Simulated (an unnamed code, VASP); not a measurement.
**One calculation of SnSe2, two programs**

```
Sn Se
1.0
    -3.81697    5.39078    6.72048
     3.81697   -5.39078    6.72048
     3.81697    5.39078   -6.72048
Sn Se
4 8
Direct
  0.84448 0.80982 0.03466
  0.72485 0.19018 0.53466
  0.15552 0.19018 0.96534
  0.27515 0.80982 0.46534
  0.14415 0.89415 0.25000
  0.85585 0.10585 0.75000
  0.64927 0.50000 0.64927
  0.35073 0.00000 0.85073
  0.35073 0.50000 0.35073
  0.64927 0.00000 0.14927
  0.00000 0.00000 0.00000
  0.50000 0.00000 0.50000
```

Alike in both runs: functional LDA; k mesh 6 × 6 × 6; occupations gaussian, width 0.1 eV; no spin polarisation.

The unnamed code relaxed the structure, and its values are those at the end. VASP's run is a single point on that final structure, the one shown.

```csv
,VASP,unnamed code
version,VASP 6.6.1,unnamed code
potentials or method,"VASP PAW LDA potentials, release 64 (Sn_d, Se)","scalar-relativistic, plane waves, PAW"
plane-wave cutoff (eV),520,420
valence electrons in the cell,104,184
```

VASP gave:

```
gap on the k mesh at the Fermi level (eV) : none
pressure (GPa)                            : 0.1
rms of the force components (eV/Å)        : 0.013
```

Task: Which values does the unnamed code return?

Result: gap on the k mesh at the Fermi level (eV): none; pressure (GPa): 0.0; rms of the force components (eV/Å): 0.005.

LDA's correlation is that of Perdew and Zunger in VASP and of Perdew and Wang (1992) in the unnamed code. A gap of «none» marks a metal or a gap that the smearing closes. VASP's potentials hold 104 valence electrons a cell and the unnamed code's 184, so a difference there can come from the potentials and not from the codes.

Time and hardware:

- unnamed code: 6.4 min of wall time on 2 threads of an Arm Neoverse V2, started by `dft run input.yaml --threads 2 --pin off --max-ram 5120MiB --backend cpu --events-out ev --progress --plain --runs-dir out`.

Each time is that of a single run on a host shared with other jobs, which can slow it. The unnamed code's time covers its whole relaxation, of 4 steps. The unnamed code was a development build.
